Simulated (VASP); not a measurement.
I:

```
I
1.0
     2.53835   -3.70662    0.00000
     2.53835    3.70662    0.00000
    -1.62087    0.00000    2.38110
I
1
Cartesian
  1.7279 0.0000 1.1905
```

Base run:

| Item | Value |
| --- | --- |
| Program | VASP 6.6.1 |
| Functional | PBE |
| Potentials or basis | VASP PAW PBE potentials, release 64 (I) |
| Cutoff | 520 eV |
| k mesh | 7 × 7 × 11 |
| Occupations | gaussian, width 0.01 eV |
| Spin | no spin polarisation |

Its results: band gap on the k mesh zero (an odd number of electrons rules out a gap without spin polarisation); pressure 1.0 GPa.

Task: The run is repeated on the same cell with these changes: functional from PBE to RPBE; occupations from gaussian, width 0.01 eV to gaussian, width 0.02 eV. What comes out?

Result: Band gap on the k mesh zero (an odd number of electrons rules out a gap without spin polarisation); pressure 2.3 GPa.

Caveats: spin-orbit coupling is left out, which moves the levels of the heavy elements; an odd number of electrons without spin polarisation forces a metal; a magnetic or distorted state may lie lower; the PAW data sets were made with another functional, which shifts forces and pressure a little (at least some runs).

Wall times: PBE single point, 2.9 min; RPBE single point, 3.1 min. They ran on one MPI rank of AMD EPYC 7571. Launch command: `mpirun -np 1 vasp_std > vasp.out`. The times give a sense of scale, and aren't a controlled comparison. The hosts were shared, so the times are rough.
